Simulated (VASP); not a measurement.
Be6N:

```
CELL_PARAMETERS angstrom
3.89950 0.00000 0.00000
-1.94975 3.37707 0.00000
0.00000 0.00000 3.30427
ATOMIC_POSITIONS crystal
Be 0.00000 0.33361 0.50000
Be 0.66639 0.66639 0.50000
Be 0.33361 0.00000 0.50000
Be 0.00000 0.66639 0.50000
Be 0.33361 0.33361 0.50000
Be 0.66639 0.00000 0.50000
N 0.00000 0.00000 0.00000
```

The cell was generated, and may not be a known phase.

```yaml
Program: VASP 6.6.1
Task: relaxation of cell and atoms
Functional: PBE
Potentials_or_basis: VASP PAW PBE potentials, release 64 (Be, N_h)
Cutoff: 1330 eV
k_mesh: 6 × 6 × 6
Occupations: gaussian, width 0.1 eV
Spin: no spin polarisation
```

At the start: pressure 218.1 GPa; volume 6.22 Å³/atom.

Task: Where does the relaxation end?

Result: Over 19 steps the energy falls by 5786.4 meV/atom and the volume is 9.89 Å³/atom (+59.0 %); space group P6/mmm (No. 191, to 0.1 Å) before and after.

Step by step:
```
step  energy change (eV)  largest force (eV/Å)  pressure (GPa)  volume (Å³)
   1              0.0000                0.0699          218.11        43.51
   2            -35.3655                0.4428           -8.56       113.40
   3            -35.4063                0.4639           -1.22       100.29
   4            -35.5046                0.4547           -5.16       106.45
   5            -35.5019                0.4575           -4.28       104.91
   6            -36.2515                0.0375           -5.12        98.79
   7            -37.7926                0.4709           -5.59        86.73
   8            -38.6201                2.1238           26.97        61.22
   9            -38.8248                0.8909           -3.92        78.99
  10            -39.6666                1.2113            4.49        70.22
  11            -40.1231                1.0821            4.18        69.14
  12            -40.1198                0.9968            4.37        68.98
  13            -40.1247                1.0438            4.24        69.07
  14            -40.3974                0.4798           -1.75        71.54
  15            -40.4322                0.1876           -4.12        72.77
  16            -40.4969                0.0022           -1.76        70.41
  17            -40.4983                0.0367           -1.35        70.03
  18            -40.5042                0.0119            0.29        68.96
  19            -40.5048                0.0170           -0.08        69.20
```

Final structure:
```
Be N
1.0
     6.34670    0.00000    0.00000
    -3.17335    5.49641    0.00000
     0.00000    0.00000    1.98365
Be N
6 1
Direct
  0.00000 0.33728 0.50000
  0.66272 0.66272 0.50000
  0.33728 0.00000 0.50000
  0.00000 0.66272 0.50000
  0.33728 0.33728 0.50000
  0.66272 0.00000 0.50000
  0.00000 0.00000 0.00000
```

Caveat: the volume moved by over 15 % at a fixed basis, so the end points are rough; the highest band is partly filled, so the run has too few bands.

Cost: the PBE cell relaxation behind this (7 atoms in its input) needed 9.4 min of wall time on one MPI rank of AMD EPYC 9R45 (Zen 5). Launch command: `mpirun -np 1 vasp_std > vasp.out`. The host was shared with other jobs.
